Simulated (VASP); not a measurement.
# MoS2 (P6_3/mmc) in VASP: notebook

MoS2 is run at these levels: PBE+D3(BJ); tasks: single point.

Program: VASP 6.6.1. These are calculated values, not measurements. Logs are shortened: lines on timing, memory, paths and dates and some standing lists are left out, and cuts for length are marked.

**1. The cell of the first run**

Symmetry: P6_3/mmc, No. 194, hexagonal system. The conventional cell has a = 3.102 Å, b = 3.102 Å, c = 12.272 Å, α = 90.00°, β = 90.00°, γ = 120.00°. Mo (site symmetry -6m2) has 6 S at 2.39 Å and 6 Mo at 3.10 Å within 3.2 Å. S (site symmetry 3m) has 3 Mo at 2.39 Å and 7 S at 3.10 to 3.18 Å within 3.2 Å.

**2. Single point, PBE+D3(BJ) (strain -0.015 along x and y, +0.015 along z)**

File INCAR:

```
PREC = Accurate
ENCUT = 520
EDIFF = 1E-6
ISMEAR = 0
SIGMA = 0.05
LREAL = F
LASPH = T
NELM = 100
ALGO = Normal
ISIF = 2
LWAVE = F
LCHARG = F
GGA = PE
IVDW = 12
NBANDS = 35
```

File KPOINTS:

```
Automatic mesh
0
Gamma
  12 12 4
```

File POSCAR:

```
MoS2
1.0
    3.1021108555      0.0000000000      0.0000000000
   -1.5510554278      2.6865068063      0.0000000000
    0.0000000000      0.0000000000     12.2721151994
Mo S
2 4
Direct
    0.3333333333      0.6666666667      0.2500000000
    0.6666666667      0.3333333333      0.7500000000
    0.3333333333      0.6666666667      0.6204905687
    0.6666666667      0.3333333333      0.1204905687
    0.3333333333      0.6666666667      0.8795094313
    0.6666666667      0.3333333333      0.3795094313
```

Potentials or basis: VASP PAW PBE potentials, release 64 (Mo_sv, S).

The run is started by

```console
> cat potpaw_PBE.64/Mo_sv/POTCAR potpaw_PBE.64/S/POTCAR > POTCAR
> mpirun -np 1 vasp_std > vasp.out
```

OUTCAR:

```text
PREC = Accurate
   ENCUT = 520
   EDIFF = 1E-6
   ISMEAR = 0
   LREAL = F
   LASPH = T
   NELM = 100
   ISIF = 2
   GGA = PE
   IVDW = 12
 IVDW          = 12

 ion  position               nearest neighbor table
   1  0.333  0.667  0.250-   4 2.39   6 2.39   4 2.39   6 2.39   4 2.39   6 2.39
   2  0.667  0.333  0.750-   3 2.39   5 2.39   3 2.39   5 2.39   3 2.39   5 2.39
   3  0.333  0.667  0.620-   2 2.39   2 2.39   2 2.39
   4  0.667  0.333  0.120-   1 2.39   1 2.39   1 2.39
   5  0.333  0.667  0.880-   2 2.39   2 2.39   2 2.39
   6  0.667  0.333  0.380-   1 2.39   1 2.39   1 2.39

  LATTYP: Found a hexagonal cell.
 ALAT       =     3.1021108555
 C/A-ratio  =     3.9560530784

  Lattice vectors:

 A1 = (   3.1021108555,   0.0000000000,   0.0000000000)
 A2 = (  -1.5510554278,   2.6865068063,   0.0000000000)
 A3 = (   0.0000000000,   0.0000000000,  12.2721151994)

Analysis of symmetry for initial positions (statically):
=====================================================================
 Subroutine PRICEL returns:
 Original cell was already a primitive cell.

 Routine SETGRP: Setting up the symmetry group for a
 hexagonal supercell.

 Subroutine GETGRP returns: Found 24 space group operations
 (whereof 12 operations were pure point group operations)
 out of a pool of 24 trial point group operations.

The static configuration has the point symmetry D_3d.
 The point group associated with its full space group is D_6h.

Analysis of symmetry for dynamics (positions and initial velocities):
=====================================================================
 Subroutine PRICEL returns:
 Original cell was already a primitive cell.

 Routine SETGRP: Setting up the symmetry group for a
 hexagonal supercell.

 Subroutine GETGRP returns: Found 24 space group operations
 (whereof 12 operations were pure point group operations)
 out of a pool of 24 trial point group operations.

The dynamic configuration has the point symmetry D_3d.
 The point group associated with its full space group is D_6h.

 Subroutine INISYM returns: Found 24 space group operations
 (whereof 12 operations are pure point group operations),
 and found     1 'primitive' translations

----------------------------------------------------------------------------------------

                                     Primitive cell

  volume of cell :     102.2739

  direct lattice vectors                    reciprocal lattice vectors
     3.102110855  0.000000000  0.000000000     0.322361143  0.186115292  0.000000000
    -1.551055428  2.686506806  0.000000000     0.000000000  0.372230585  0.000000000
     0.000000000  0.000000000 12.272115199     0.000000000  0.000000000  0.081485545

  length of vectors
     3.102110855  3.102110856 12.272115199     0.372230585  0.372230585  0.081485545

  position of ions in fractional coordinates (direct lattice)
     0.333333333  0.666666667  0.250000000
     0.666666667  0.333333333  0.750000000
     0.333333333  0.666666667  0.620490569
     0.666666667  0.333333333  0.120490569
     0.333333333  0.666666667  0.879509431
     0.666666667  0.333333333  0.379509431

  ion indices of the primitive-cell ions
   primitive index   ion index
                 1           1
                 2           2
                 3           3
                 4           4
                 5           5
                 6           6

----------------------------------------------------------------------------------------

 KPOINTS: Automatic mesh

Automatic generation of k-mesh.
 Grid dimensions read from file:
 generate k-points for:   12   12    4

 Generating k-lattice:

  Cartesian coordinates                     Fractional coordinates (reciprocal lattice)
     0.026863429  0.015509608  0.000000000     0.083333333 -0.000000000  0.000000000
     0.000000000  0.031019215  0.000000000     0.000000000  0.083333333  0.000000000
     0.000000000  0.000000000  0.020371386     0.000000000  0.000000000  0.250000000

  Length of vectors
     0.031019215  0.031019215  0.020371386

  Shift w.r.t. Gamma in fractional coordinates (k-lattice)
     0.000000000  0.000000000  0.000000000

 Subroutine IBZKPT returns following result:
 ===========================================

 Found     57 irreducible k-points:

 Following reciprocal coordinates:
            Coordinates               Weight
  0.000000  0.000000  0.000000      1.000000
  0.083333  0.000000  0.000000      6.000000
  0.166667  0.000000  0.000000      6.000000
  0.250000  0.000000  0.000000      6.000000
  0.333333  0.000000  0.000000      6.000000
  0.416667 -0.000000  0.000000      6.000000
[... 16 lines left out ...]
  0.250000  0.000000  0.250000     12.000000
  0.333333  0.000000  0.250000     12.000000
 [... further k-points ...]
   k-points           NKPTS =     57   k-points in BZ     NKDIM =     57   number of bands    NBANDS=     35
   number of dos      NEDOS =    301   number of ions     NIONS =      6
   total plane-waves  NPLWV =  55296
   dimension x,y,z NGX =    24 NGY =   24 NGZ =   96
   dimension x,y,z NGXF=    48 NGYF=   48 NGZF=  192
   ions per type =               2   4
   NGX,Y,Z   is equivalent  to a cutoff of  12.86, 12.86, 13.00 a.u.
   NGXF,Y,Z  is equivalent  to a cutoff of  25.72, 25.72, 26.01 a.u.
 SYSTEM =  unknown system
   PREC   = accura    normal or accurate (medium, high low for compatibility)
   ISTART =      0    job   : 0-new  1-cont  2-samecut
   ICHARG =      2    charge: 1-file 2-atom 10-const
   ISPIN  =      1    spin polarized calculation?
   LNONCOLLINEAR =      F non collinear calculations
   LSORBIT =      F    spin-orbit coupling
   LASPH  =      T    aspherical Exc in radial PAW
   ENCUT  =  520.0 eV  38.22 Ry    6.18 a.u.   5.77  5.77 22.82*2*pi/ulx,y,z
   NELM   =    100;   NELMIN=  2; NELMDL= -5     # of ELM steps
   EDIFF  = 0.1E-05   stopping-criterion for ELM
   LREAL  =      F    real-space projection
   EDIFFG = 0.1E-04   stopping-criterion for IOM
   NSW    =      0    number of steps for IOM
   IBRION =     -1    ionic relax: 0-MD 1-quasi-New 2-CG
   NFREE  =      0    steps in history (QN), initial steepest desc. (CG)
   ISIF   =      2    stress and relaxation
   ISYM   =      2    0-nonsym 1-usesym 2-fastsym
   POTIM  = 0.5000    time-step for ionic-motion
   TEBEG  =    0.0;   TEEND  =   0.0 temperature during run
   PSTRESS=    0.0 pullay stress
   NELECT =      52.0000    total number of electrons
   NUPDOWN=      -1.0000    fix difference up-down
   EMIN   =  10.00;   EMAX   =-10.00  energy-range for DOS
   EFERMI =   0.00;   METHOD = LEGACY
   ISMEAR =     0;   SIGMA  =   0.05  broadening in eV -4-tet -1-fermi 0-gaus
   EFERMI_NEDOS =   21; number of points for ismear=-14 and -15
   IALGO  =     38    algorithm
   IMIX   =      4    mixing-type and parameters
     AMIX     =   0.40;   BMIX     =  1.00
     AMIX_MAG =   1.60;   BMIX_MAG =  1.00
  volume/ion in A,a.u.               =      17.05       115.03
  Fermi-wavevector in a.u.,A,eV,Ry     =   1.306635  2.469183 23.229169  1.707296
  Thomas-Fermi vector in A             =   2.437424
   LORBIT       =      0    0 simple, 1 ext, 2 COOP (PROOUT), +10 PAW based schemes
   GGA     = PE    functional components
   LHFCALC =     F    Hartree Fock is set to
   AEXX    =    0.0000 exact exchange contribution
   IVDW    =    12    specifies the selected vdW correction
   LEPSILON=     F    determine dielectric tensor
   LRPA    =     F    only Hartree local field effects (RPA)
 non-spin polarized calculation
 Gauss-broadening in eV      SIGMA  =   0.05
  energy-cutoff  :      520.00
  volume of cell :      102.27
 maximum number of plane-waves:      2782
 NGX is ok and might be reduce to    24

 number of electron      51.9999995 magnetization

 Free energy of the ion-electron system (eV)
  ---------------------------------------------------
  ext. energy  EPLUGINS =         0.00000000
  ---------------------------------------------------
  free energy    TOTEN  =       -43.45844503 eV

  energy without entropy =      -43.45844503  energy(sigma->0) =      -43.45844503

 E-fermi :   8.2060     XC(G=0): -11.0878

 val. band max:        7.9446222727   @ k =   0.0000   0.0000   0.0000
 cond. band min:       8.8428034115   @ k =   0.1667   0.1667   0.0000
 fundamental gap:      0.8981811389
 Fermi energy:         8.2060100909

 k-point     1 :       0.0000    0.0000    0.0000
  band No.  band energies     occupation
      1     -53.3631      2.00000
      2     -53.3631      2.00000
      3     -27.5573      2.00000
      4     -27.5571      2.00000
      5     -27.2509      2.00000
      6     -27.2509      2.00000
[... 27 lines left out ...]
     34      10.6417      0.00000
     35      14.0601      0.00000

 k-point     2 :       0.0833    0.0000    0.0000
  band No.  band energies     occupation
      1     -53.3596      2.00000
      2     -53.3596      2.00000
      3     -27.5508      2.00000
      4     -27.5507      2.00000
      5     -27.2838      2.00000
      6     -27.2838      2.00000
[... 27 lines left out ...]
     34      10.5952      0.00000
     35      14.5849      0.00000

 k-point     3 :       0.1667    0.0000    0.0000
  band No.  band energies     occupation
      1     -53.3501      2.00000
      2     -53.3501      2.00000
      3     -27.5330      2.00000
      4     -27.5329      2.00000
      5     -27.3728      2.00000
      6     -27.3728      2.00000
[... 27 lines left out ...]
     34      11.0507      0.00000
     35      15.5252      0.00000
[... 723 lines left out ...]
 k-point    23 :       0.2500    0.0000    0.2500
  band No.  band energies     occupation
      1     -53.3371      2.00000
      2     -53.3371      2.00000
      3     -27.5086      2.00000
      4     -27.5086      2.00000
      5     -27.4927      2.00000
      6     -27.4927      2.00000
[... 27 lines left out ...]
     34      11.4744      0.00000
     35      15.5079      0.00000

 k-point    24 :       0.3333    0.0000    0.2500
  band No.  band energies     occupation
      1     -53.3240      2.00000
      2     -53.3240      2.00000
      3     -27.6104      2.00000
      4     -27.6104      2.00000
      5     -27.4841      2.00000
      6     -27.4841      2.00000
[... 27 lines left out ...]
     34      11.7845      0.00000
     35      14.7494      0.00000

 [... further k-points ...]

------------------------ aborting loop because EDIFF is reached ----------------------------------------

 Edisp (eV)   -2.66630

 E8    (eV) :    -1.0751

  FORCE on cell =-STRESS in cart. coord.  units (eV):
  Direction    XX          YY          ZZ          XY          YZ          ZX
  --------------------------------------------------------------------------------------
  -------------------------------------------------------------------------------------
  Total       2.44184     2.44184    -1.16238    -0.00000     0.00000    -0.00000
  in kB      38.25284    38.25284   -18.20928    -0.00000     0.00000    -0.00000
  external pressure =       19.43 kB  Pullay stress =        0.00 kB

 VOLUME and BASIS-vectors are now :
 -----------------------------------------------------------------------------
  energy-cutoff  :      520.00
  volume of cell :      102.27
      direct lattice vectors                 reciprocal lattice vectors
     3.102110855  0.000000000  0.000000000     0.322361143  0.186115292  0.000000000
    -1.551055428  2.686506806  0.000000000     0.000000000  0.372230585  0.000000000
     0.000000000  0.000000000 12.272115199     0.000000000  0.000000000  0.081485545

 POSITION                                       TOTAL-FORCE (eV/Angst)
 -----------------------------------------------------------------------------------
     -0.00000      1.79100      3.06803         0.000000      0.000000      0.000000
      1.55106      0.89550      9.20409         0.000000      0.000000      0.000000
     -0.00000      1.79100      7.61473         0.000000      0.000000      0.126708
      1.55106      0.89550      1.47867        -0.000000      0.000000      0.126708
     -0.00000      1.79100     10.79344        -0.000000     -0.000000     -0.126708
      1.55106      0.89550      4.65738        -0.000000     -0.000000     -0.126708
 -----------------------------------------------------------------------------------
    total drift:                               -0.000000      0.000000     -0.000000

  FREE ENERGIE OF THE ION-ELECTRON SYSTEM (eV)
  ---------------------------------------------------
  free  energy   TOTEN  =       -46.1247488948 eV

  energy  without entropy=      -46.1247488948  energy(sigma->0) =      -46.12474889
```

Run time: 3.1 min. Hardware: 1 thread of Intel Xeon Platinum 8259CL at 2.50GHz (Skylake/Cascade Lake), shared host; peak memory 0.33 GiB.

What came out:

```yaml
Free_energy: -46.1247 eV
Pressure: 1.9 GPa
Largest_force: 0.127 eV/Å
Band_gap_on_the_k_mesh: 0.90 eV (least direct gap 1.90 eV)
Dispersion_energy_per_atom: -0.444 eV
```

Forces in eV/Å, atoms in the order of the input:
```
Mo   0.000  0.000  0.000
Mo   0.000  0.000  0.000
S    0.000  0.000  0.127
S    0.000  0.000  0.127
S    0.000  0.000 -0.127
S    0.000  0.000 -0.127
```

Levels at points of the mesh, in eV from the valence-band top:
```
           k point  band 23  band 24  band 25  band 26  band 27  band 28  band 29  band 30
(0.00, 0.00, 0.00)    -1.80    -1.32    -1.17     0.00     2.41     2.41     2.44     2.44
(0.50, 0.00, 0.00)    -1.42    -1.30    -1.21    -1.18     2.01     2.06     2.28     2.65
(0.00, 0.00, 0.50)    -1.83    -1.83    -0.29    -0.29     2.41     2.41     2.41     2.41
(0.50, 0.00, 0.50)    -1.30    -1.30    -1.25    -1.25     2.03     2.03     2.48     2.48
```

Caveat: the cell differs from its parent crystal (strain -0.015 along x and y, +0.015 along z); the stress differs along the axes, from -2 to 4 GPa. A k mesh can miss the band edges.

**3. Single point, PBE+D3(BJ) (strain -0.015 along x and y, +0.030 along z)**

INCAR, as its differences from that of step 2:

```diff
@@ -7,3 +7,3 @@
 LASPH = T
-NELM = 100
+NELM = 80
 ALGO = Normal
```

KPOINTS is that of step 2.

POSCAR, as its differences from that of step 2:

```diff
@@ -4,3 +4,3 @@
    -1.5510554278      2.6865068063      0.0000000000
-    0.0000000000      0.0000000000     12.2721151994
+    0.0000000000      0.0000000000     12.4534765077
 Mo S
```

Potentials or basis: VASP PAW PBE potentials, release 64 (Mo_sv, S).

The run is started by

```console
> cat potpaw_PBE.64/Mo_sv/POTCAR potpaw_PBE.64/S/POTCAR > POTCAR
> mpirun -np 1 vasp_std > vasp.out
```

OUTCAR:

```text
PREC = Accurate
   ENCUT = 520
   EDIFF = 1E-6
   ISMEAR = 0
   LREAL = F
   LASPH = T
   NELM = 80
   ISIF = 2
   GGA = PE
   IVDW = 12
 IVDW          = 12

 ion  position               nearest neighbor table
   1  0.333  0.667  0.250-   4 2.41   6 2.41   4 2.41   6 2.41   4 2.41   6 2.41
   2  0.667  0.333  0.750-   3 2.41   5 2.41   3 2.41   5 2.41   3 2.41   5 2.41
   3  0.333  0.667  0.620-   2 2.41   2 2.41   2 2.41
   4  0.667  0.333  0.120-   1 2.41   1 2.41   1 2.41
   5  0.333  0.667  0.880-   2 2.41   2 2.41   2 2.41
   6  0.667  0.333  0.380-   1 2.41   1 2.41   1 2.41
[... 1126 lines left out ...]
  -------------------------------------------------------------------------------------
  Total       1.50960     1.50960    -4.08340    -0.00000     0.00000     0.00000
  in kB      23.30437    23.30437   -63.03716    -0.00000     0.00000     0.00000
  external pressure =       -5.48 kB  Pullay stress =        0.00 kB

 VOLUME and BASIS-vectors are now :
 -----------------------------------------------------------------------------
  energy-cutoff  :      520.00
  volume of cell :      103.79
      direct lattice vectors                 reciprocal lattice vectors
     3.102110855  0.000000000  0.000000000     0.322361143  0.186115292  0.000000000
    -1.551055428  2.686506806  0.000000000     0.000000000  0.372230585  0.000000000
     0.000000000  0.000000000 12.453476508     0.000000000  0.000000000  0.080298863

 POSITION                                       TOTAL-FORCE (eV/Angst)
 -----------------------------------------------------------------------------------
     -0.00000      1.79100      3.11337         0.000000     -0.000000      0.000000
      1.55106      0.89550      9.34011        -0.000000      0.000000      0.000000
     -0.00000      1.79100      7.72726        -0.000000      0.000000      0.534400
      1.55106      0.89550      1.50053        -0.000000     -0.000000      0.534400
     -0.00000      1.79100     10.95295        -0.000000      0.000000     -0.534400
      1.55106      0.89550      4.72621         0.000000     -0.000000     -0.534400
 -----------------------------------------------------------------------------------
    total drift:                               -0.000000      0.000000     -0.000000

  FREE ENERGIE OF THE ION-ELECTRON SYSTEM (eV)
  ---------------------------------------------------
  free  energy   TOTEN  =       -46.0870073841 eV

  energy  without entropy=      -46.0870073841  energy(sigma->0) =      -46.08700738
```

stdout:

```text
POSCAR found type information on POSCAR MoS
 POSCAR found :  2 types and       6 ions
 scaLAPACK will be used
 LDA part: xc-table for (Slater+PW92), standard interpolation
 POSCAR, INCAR and KPOINTS ok, starting setup
 FFT: planning ... GRIDC
 FFT: planning ... GRID_SOFT
 FFT: planning ... GRID
 WAVECAR not read
 entering main loop
```

It took 3.2 min on 1 thread of Intel Xeon Platinum 8259CL at 2.50GHz (Skylake/Cascade Lake), shared host; peak memory 0.33 GiB.

Results:

```
Free energy                : -46.0870 eV
Pressure                   : -0.5 GPa
Largest force              : 0.534 eV/Å
Band gap on the k mesh     : 0.97 eV (least direct gap 1.93 eV)
Dispersion energy per atom : -0.438 eV
```

Forces in eV/Å, atoms in the order of the input:
```
Mo   0.000  0.000  0.000
Mo   0.000  0.000  0.000
S    0.000  0.000  0.534
S    0.000  0.000  0.534
S    0.000  0.000 -0.534
S    0.000  0.000 -0.534
```

Stress tensor (GPa, compression positive):
```
 2.33  0.00  0.00
 0.00  2.33  0.00
 0.00  0.00 -6.30
```

Levels at points of the mesh, in eV from the valence-band top:
```csv
k point,band 22,band 23,band 24,band 25,band 26,band 27,band 28,band 29,band 30,band 31
"(0.00, 0.00, 0.00)",-1.56,-1.56,-1.25,-1.17,0.00,2.53,2.53,2.57,2.57,2.58
"(0.50, 0.00, 0.00)",-2.46,-1.21,-1.16,-1.10,-0.99,2.17,2.21,2.38,2.75,3.09
"(0.00, 0.00, 0.50)",-1.59,-1.59,-1.59,-0.29,-0.29,2.53,2.53,2.53,2.53,2.68
"(0.50, 0.00, 0.50)",-2.60,-1.12,-1.12,-1.10,-1.10,2.19,2.19,2.57,2.57,3.49
```

Caveat: the cell differs from its parent crystal (strain -0.015 along x and y, +0.030 along z); the stress differs along the axes, from -6 to 2 GPa.
